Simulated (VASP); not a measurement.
# Ti3C2 (P6_3/mmc) in VASP: single point with r2SCAN

Aim: the single point of Ti3C2 with r2SCAN.

Program: VASP 6.6.1. These are calculated values, not measurements. Logs are shortened: lines on timing, memory, paths and dates and some standing lists are left out, and cuts for length are marked.

## (1) The cell of the first run

The structure is hexagonal, space group P6_3/mmc (No. 194). Conventional cell: a = 2.979 Å, b = 2.979 Å, c = 14.553 Å, α = 90.00°, β = 90.00°, γ = 120.00°. Ti (site symmetry 3m) has 3 C at 2.03 Å and 1 Ti at 2.59 Å within 2.7 Å. Within 3.0 Å of Ti (site symmetry -3m) lie 6 C at 2.14 Å and 12 Ti at 2.91 to 2.98 Å. C (site symmetry 3m) has 6 Ti at 2.03 to 2.14 Å within 2.7 Å.

## (2) Single point, r2SCAN (11.19 Å³/atom)

POSCAR

```
Ti3C2
1.0
    2.9791354421      0.0000000000      0.0000000000
   -1.4895677210      2.5800069742      0.0000000000
    0.0000000000      0.0000000000     14.5532856224
Ti C
6 4
Direct
    0.3333333333      0.6666666667      0.8390629490
    0.6666666667      0.3333333333      0.3390629490
    0.6666666667      0.3333333333      0.1609370510
    0.3333333333      0.6666666667      0.6609370510
    0.0000000000      0.0000000000      0.0000000000
    0.0000000000      0.0000000000      0.5000000000
    0.6666666667      0.3333333333      0.9126021804
    0.3333333333      0.6666666667      0.4126021804
    0.6666666667      0.3333333333      0.5873978196
    0.3333333333      0.6666666667      0.0873978196
```

INCAR.step1

```
SYSTEM = Ti3C2
ALGO = Normal
EDIFF = 1E-4
ENCUT = 520
GGA = PE
ISMEAR = 0
LASPH = .True.
LCHARG = .False.
LREAL = .False.
LWAVE = .True.
NBANDS = 55
NELM = 60
PREC = Accurate
SIGMA = 0.1
```

INCAR.step2

```
SYSTEM = Ti3C2
ALGO = Normal
EDIFF = 1E-7
ENCUT = 520
ISIF = 2
ISMEAR = 0
ISTART = 1
LASPH = .True.
LCHARG = .False.
LMIXTAU = .True.
LREAL = .False.
LWAVE = .False.
METAGGA = R2SCAN
NBANDS = 55
NELM = 60
PREC = Accurate
SIGMA = 0.1
```

KPOINTS

```
k-points
0
Gamma
  12 12 4
  0 0 0
```

Potentials or basis: VASP PAW PBE potentials, release 64 (Ti_sv, C).

Command:

```sh
cat potpaw_PBE.64/Ti_sv/POTCAR potpaw_PBE.64/C/POTCAR > POTCAR
cp INCAR.step1 INCAR
mpirun -np 1 vasp_std > vasp.out
cp INCAR.step2 INCAR
mpirun -np 1 vasp_std > vasp.out
```

OUTCAR:

```text
SYSTEM = Ti3C2
   EDIFF = 1E-7
   ENCUT = 520
   ISIF = 2
   ISMEAR = 0
   ISTART = 1
   LASPH = .True.
   LREAL = .False.
   METAGGA = R2SCAN
   NELM = 60
   PREC = Accurate

 ion  position               nearest neighbor table
   1  0.333  0.667  0.839-   7 2.03   7 2.03   7 2.03   4 2.59   5 2.91   5 2.91   5 2.91
   2  0.667  0.333  0.339-   8 2.03   8 2.03   8 2.03   3 2.59   6 2.91   6 2.91   6 2.91
   3  0.667  0.333  0.161-  10 2.03  10 2.03  10 2.03   2 2.59   5 2.91   5 2.91   5 2.91
   4  0.333  0.667  0.661-   9 2.03   9 2.03   9 2.03   1 2.59   6 2.91   6 2.91   6 2.91
   5  0.000  0.000  0.000-   7 2.14  10 2.14  10 2.14   7 2.14   7 2.14  10 2.14   1 2.91   3 2.91
                             1 2.91   3 2.91   1 2.91   3 2.91
   6  0.000  0.000  0.500-   8 2.14   9 2.14   8 2.14   9 2.14   9 2.14   8 2.14   2 2.91   4 2.91
                             4 2.91   2 2.91   4 2.91   2 2.91
   7  0.667  0.333  0.913-   1 2.03   1 2.03   1 2.03   5 2.14   5 2.14   5 2.14
   8  0.333  0.667  0.413-   2 2.03   2 2.03   2 2.03   6 2.14   6 2.14   6 2.14
   9  0.667  0.333  0.587-   4 2.03   4 2.03   4 2.03   6 2.14   6 2.14   6 2.14
  10  0.333  0.667  0.087-   3 2.03   3 2.03   3 2.03   5 2.14   5 2.14   5 2.14

  LATTYP: Found a hexagonal cell.
 ALAT       =     2.9791354421
 C/A-ratio  =     4.8850701505

  Lattice vectors:

 A1 = (   2.9791354421,   0.0000000000,   0.0000000000)
 A2 = (  -1.4895677210,   2.5800069742,   0.0000000000)
 A3 = (   0.0000000000,   0.0000000000,  14.5532856224)

Analysis of symmetry for initial positions (statically):
=====================================================================
 Subroutine PRICEL returns:
 Original cell was already a primitive cell.

 Routine SETGRP: Setting up the symmetry group for a
 hexagonal supercell.

 Subroutine GETGRP returns: Found 24 space group operations
 (whereof 12 operations were pure point group operations)
 out of a pool of 24 trial point group operations.

The static configuration has the point symmetry D_3d.
 The point group associated with its full space group is D_6h.

Analysis of symmetry for dynamics (positions and initial velocities):
=====================================================================
 Subroutine PRICEL returns:
 Original cell was already a primitive cell.

 Routine SETGRP: Setting up the symmetry group for a
 hexagonal supercell.

 Subroutine GETGRP returns: Found 24 space group operations
 (whereof 12 operations were pure point group operations)
 out of a pool of 24 trial point group operations.

The dynamic configuration has the point symmetry D_3d.
 The point group associated with its full space group is D_6h.

 Subroutine INISYM returns: Found 24 space group operations
 (whereof 12 operations are pure point group operations),
 and found     1 'primitive' translations

----------------------------------------------------------------------------------------

                                     Primitive cell

  volume of cell :     111.8593

  direct lattice vectors                    reciprocal lattice vectors
     2.979135442  0.000000000  0.000000000     0.335667854  0.193797926  0.000000000
    -1.489567721  2.580006974  0.000000000     0.000000000  0.387595851  0.000000000
     0.000000000  0.000000000 14.553285622     0.000000000  0.000000000  0.068713006

  length of vectors
     2.979135442  2.979135442 14.553285622     0.387595851  0.387595851  0.068713006

  position of ions in fractional coordinates (direct lattice)
     0.333333333  0.666666667  0.839062949
     0.666666667  0.333333333  0.339062949
     0.666666667  0.333333333  0.160937051
     0.333333333  0.666666667  0.660937051
     0.000000000  0.000000000  0.000000000
     0.000000000  0.000000000  0.500000000
     0.666666667  0.333333333  0.912602180
     0.333333333  0.666666667  0.412602180
     0.666666667  0.333333333  0.587397820
     0.333333333  0.666666667  0.087397820

  ion indices of the primitive-cell ions
   primitive index   ion index
                 1           1
                 2           2
                 3           3
                 4           4
                 5           5
                 6           6
                 7           7
                 8           8
                 9           9
                10          10

----------------------------------------------------------------------------------------

 KPOINTS: k-points

Automatic generation of k-mesh.
 Grid dimensions read from file:
 generate k-points for:   12   12    4

 Generating k-lattice:

  Cartesian coordinates                     Fractional coordinates (reciprocal lattice)
     0.027972321  0.016149827  0.000000000     0.083333333  0.000000000  0.000000000
     0.000000000  0.032299654  0.000000000     0.000000000  0.083333333  0.000000000
     0.000000000  0.000000000  0.017178251     0.000000000  0.000000000  0.250000000

  Length of vectors
     0.032299654  0.032299654  0.017178251

  Shift w.r.t. Gamma in fractional coordinates (k-lattice)
     0.000000000  0.000000000  0.000000000

 Subroutine IBZKPT returns following result:
 ===========================================

 Found     57 irreducible k-points:

 Following reciprocal coordinates:
            Coordinates               Weight
  0.000000  0.000000  0.000000      1.000000
  0.083333 -0.000000  0.000000      6.000000
  0.166667  0.000000  0.000000      6.000000
  0.250000  0.000000  0.000000      6.000000
  0.333333  0.000000  0.000000      6.000000
  0.416667  0.000000  0.000000      6.000000
[... 16 lines left out ...]
  0.250000  0.000000  0.250000     12.000000
  0.333333  0.000000  0.250000     12.000000
 [... further k-points ...]
   k-points           NKPTS =     57   k-points in BZ     NKDIM =     57   number of bands    NBANDS=     55
   number of dos      NEDOS =    301   number of ions     NIONS =     10
   total plane-waves  NPLWV =  62208
   dimension x,y,z NGX =    24 NGY =   24 NGZ =  108
   dimension x,y,z NGXF=    48 NGYF=   48 NGZF=  216
   ions per type =               6   4
   NGX,Y,Z   is equivalent  to a cutoff of  13.39, 13.39, 12.34 a.u.
   NGXF,Y,Z  is equivalent  to a cutoff of  26.79, 26.79, 24.67 a.u.
 SYSTEM =  Ti3C2
   PREC   = accura    normal or accurate (medium, high low for compatibility)
   ISTART =      1    job   : 0-new  1-cont  2-samecut
   ICHARG =      0    charge: 1-file 2-atom 10-const
   ISPIN  =      1    spin polarized calculation?
   LNONCOLLINEAR =      F non collinear calculations
   LSORBIT =      F    spin-orbit coupling
   LASPH  =      T    aspherical Exc in radial PAW
   ENCUT  =  520.0 eV  38.22 Ry    6.18 a.u.   5.54  5.54 27.06*2*pi/ulx,y,z
   NELM   =     60;   NELMIN=  2; NELMDL=  0     # of ELM steps
   EDIFF  = 0.1E-06   stopping-criterion for ELM
   LREAL  =      F    real-space projection
   EDIFFG = 0.1E-05   stopping-criterion for IOM
   NSW    =      0    number of steps for IOM
   IBRION =     -1    ionic relax: 0-MD 1-quasi-New 2-CG
   NFREE  =      0    steps in history (QN), initial steepest desc. (CG)
   ISIF   =      2    stress and relaxation
   ISYM   =      2    0-nonsym 1-usesym 2-fastsym
   POTIM  = 0.5000    time-step for ionic-motion
   TEBEG  =    0.0;   TEEND  =   0.0 temperature during run
   PSTRESS=    0.0 pullay stress
   NELECT =      88.0000    total number of electrons
   NUPDOWN=      -1.0000    fix difference up-down
   EMIN   =  10.00;   EMAX   =-10.00  energy-range for DOS
   EFERMI =   0.00;   METHOD = LEGACY
   ISMEAR =     0;   SIGMA  =   0.10  broadening in eV -4-tet -1-fermi 0-gaus
   EFERMI_NEDOS =   21; number of points for ismear=-14 and -15
   IALGO  =     38    algorithm
   IMIX   =      4    mixing-type and parameters
     AMIX     =   0.40;   BMIX     =  1.00
     AMIX_MAG =   1.60;   BMIX_MAG =  1.00
  volume/ion in A,a.u.               =      11.19        75.49
  Fermi-wavevector in a.u.,A,eV,Ry     =   1.511280  2.855905 31.075269  2.283968
  Thomas-Fermi vector in A             =   2.621358
   LORBIT       =      0    0 simple, 1 ext, 2 COOP (PROOUT), +10 PAW based schemes
   METAGGA = R2SCAN    functional components
   LHFCALC =     F    Hartree Fock is set to
   AEXX    =    0.0000 exact exchange contribution
   IVDW    =     0    specifies the selected vdW correction
   LEPSILON=     F    determine dielectric tensor
   LRPA    =     F    only Hartree local field effects (RPA)
 non-spin polarized calculation
 Gauss-broadening in eV      SIGMA  =   0.10
  energy-cutoff  :      520.00
  volume of cell :      111.86
 maximum number of plane-waves:      3067
 NGX is ok and might be reduce to    24

 number of electron      88.0000015 magnetization

 Free energy of the ion-electron system (eV)
  ---------------------------------------------------
  ext. energy  EPLUGINS =         0.00000000
  ---------------------------------------------------
  free energy    TOTEN  =      -125.07113500 eV

  energy without entropy =     -125.06034991  energy(sigma->0) =     -125.06574246

 E-fermi :   9.9199     XC(G=0): -13.3525

 val. band max:        9.8830036476   @ k =   0.0833   0.0833   0.5000
 cond. band min:       9.9269966547   @ k =   0.1667   0.1667   0.5000
 fundamental gap:      0.0439930070
 Fermi energy:         9.9199444011

 k-point     1 :       0.0000    0.0000    0.0000
  band No.  band energies     occupation
      1     -49.3525      2.00000
      2     -49.3402      2.00000
      3     -49.2833      2.00000
      4     -49.2646      2.00000
      5     -49.1298      2.00000
      6     -49.1234      2.00000
[... 47 lines left out ...]
     54      11.7252      0.00000
     55      12.0635      0.00000

 k-point     2 :       0.0833   -0.0000    0.0000
  band No.  band energies     occupation
      1     -49.3470      2.00000
      2     -49.3354      2.00000
      3     -49.2777      2.00000
      4     -49.2600      2.00000
      5     -49.1258      2.00000
      6     -49.1196      2.00000
[... 47 lines left out ...]
     54      11.6493      0.00000
     55      12.1272      0.00000
[... 1216 lines left out ...]
     54      11.9612      0.00000
     55      12.1092      0.00000

 k-point    24 :       0.3333    0.0000    0.2500
  band No.  band energies     occupation
      1     -49.2903      2.00000
      2     -49.2873      2.00000
      3     -49.2185      2.00000
      4     -49.2138      2.00000
      5     -49.0840      2.00000
      6     -49.0823      2.00000
[... 47 lines left out ...]
     54      12.4481      0.00000
     55      12.5593      0.00000

 [... further k-points ...]
[... 5 lines left out ...]
  --------------------------------------------------------------------------------------
  -------------------------------------------------------------------------------------
  Total       12.4749068     12.4749068     12.4467864      0.0000000     -0.0000000      0.0000000
  in kB      178.6799040    178.6799040    178.2771323      0.0000000     -0.0000000      0.0000000
  external PRESSURE =     178.5456468 kB  Pullay stress =       0.0000000 kB

 VOLUME and BASIS-vectors are now :
 -----------------------------------------------------------------------------
  energy-cutoff  :      520.00
  volume of cell :      111.86
      direct lattice vectors                 reciprocal lattice vectors
     2.979135442  0.000000000  0.000000000     0.335667854  0.193797926  0.000000000
    -1.489567721  2.580006974  0.000000000     0.000000000  0.387595851  0.000000000
     0.000000000  0.000000000 14.553285622     0.000000000  0.000000000  0.068713006

 POSITION                                       TOTAL-FORCE (eV/Angst)
 -----------------------------------------------------------------------------------
     -0.00000      1.72000     12.21112        -0.000000      0.000000     -0.099362
      1.48957      0.86000      4.93448         0.000000     -0.000000     -0.099362
      1.48957      0.86000      2.34216        -0.000000      0.000000      0.099362
     -0.00000      1.72000      9.61881         0.000000      0.000000      0.099362
      0.00000      0.00000      0.00000         0.000000      0.000000      0.000000
      0.00000      0.00000      7.27664        -0.000000      0.000000      0.000000
      1.48957      0.86000     13.28136         0.000000      0.000000      0.036359
     -0.00000      1.72000      6.00472        -0.000000      0.000000      0.036359
      1.48957      0.86000      8.54857         0.000000      0.000000     -0.036359
     -0.00000      1.72000      1.27193        -0.000000      0.000000     -0.036359
 -----------------------------------------------------------------------------------
    total drift:                               -0.000000      0.000000     -0.000000

  FREE ENERGIE OF THE ION-ELECTRON SYSTEM (eV)
  ---------------------------------------------------
  free  energy   TOTEN  =      -125.0711350016 eV

  energy  without entropy=     -125.0603499140  energy(sigma->0) =     -125.06574246
```

It took 36 min on 1 thread of Intel Xeon 8259CL, shared host; peak memory 0.42 GiB.

Results:

* Free energy: -125.0711 eV
* Pressure: 17.9 GPa
* Largest force: 0.099 eV/Å
* Band gap on the k mesh: zero (bands 44 and 45 overlap by 0.77 eV)

Forces on the atoms (eV/Å):
```
Ti   0.000  0.000 -0.099
Ti   0.000  0.000 -0.099
Ti   0.000  0.000  0.099
Ti   0.000  0.000  0.099
Ti   0.000  0.000  0.000
Ti   0.000  0.000  0.000
C    0.000  0.000  0.036
C    0.000  0.000  0.036
C    0.000  0.000 -0.036
C    0.000  0.000 -0.036
```

Caveat: the cell stands under pressure; the PAW data sets were made with another functional, which shifts forces and pressure a little.

The gap in the log of VASP goes by the Fermi energy; the results here count the filled bands.